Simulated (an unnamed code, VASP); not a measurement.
**One calculation of MgO, two programs**

```xyz
12
Lattice="2.0806 -2.0806 0.0000 2.0806 0.0000 -2.0806 9.0444 8.7844 8.5243" Properties=species:S:1:pos:R:3 pbc="T T T"
Mg    5.2015    1.0403    3.1209
Mg    3.1209    1.0403    1.0403
Mg    7.2822    3.1209    3.1209
Mg   11.4434    5.2015    5.2015
Mg    7.2822    5.2015    5.2015
Mg    3.1209   -1.0403   -1.0403
O     5.2015    1.0403    1.0403
O     1.0403    1.0403    1.0403
O     5.2015    3.1209    3.1209
O     9.3628    5.2015    5.2015
O     9.3628    3.1209    3.1209
O     9.3628    7.2822    7.2822
```

Alike in both runs: task single point; functional LDA; k mesh 9 × 9 × 2; occupations gaussian, width 0.05 eV; no spin polarisation.

|  | VASP | unnamed code |
| --- | --- | --- |
| version | VASP 6.6.1 | unnamed code |
| potentials or method | VASP PAW LDA potentials, release 64 (Mg, O), cutoff 520 eV | scalar-relativistic, plane waves, PAW |
| valence electrons in the cell | 48 | 96 |

VASP gave:

| Quantity | Value |
| --- | --- |
| gap on the k mesh at the Fermi level (eV) | 0.44 |
| least direct gap on the mesh (eV) | 0.44 |
| pressure (GPa) | -5.0 |
| traceless stress, the component that is largest in VASP (GPa) | -5.71 |
| rms of the force components (eV/Å) | 0.863 |

Problem. Estimate the unnamed code's values.

Solution. gap on the k mesh at the Fermi level (eV): 0.48; least direct gap on the mesh (eV): 0.48; pressure (GPa): -3.3; traceless stress, the component that is largest in VASP (GPa): -5.71; rms of the force components (eV/Å): 0.862.

LDA's correlation is that of Perdew and Zunger in VASP and of Perdew and Wang (1992) in the unnamed code. Atom by atom the forces differ by 0.006 eV/Å (rms over components). VASP's potentials hold 48 valence electrons a cell and the unnamed code's 96, so a difference there can come from the potentials and not from the codes.

Cost of the runs:

|  | VASP | unnamed code |
| --- | --- | --- |
| wall time | not given | 60 s |
| run on | 1 core | 2 threads |
| processor | AMD EPYC 9R14 (Zen 4) | Arm Neoverse N1 |
| launch command | `mpirun -np 1 vasp_std > vasp.out` | `dft run input.yaml --threads 2 --pin off --max-ram 4096MiB --backend cpu --events-out ev --progress --plain --runs-dir out` |

Each run was timed once on a shared host, so it is rough. A time includes anything else that the run computed. The unnamed code was a development build. These times show the scale of the cost.
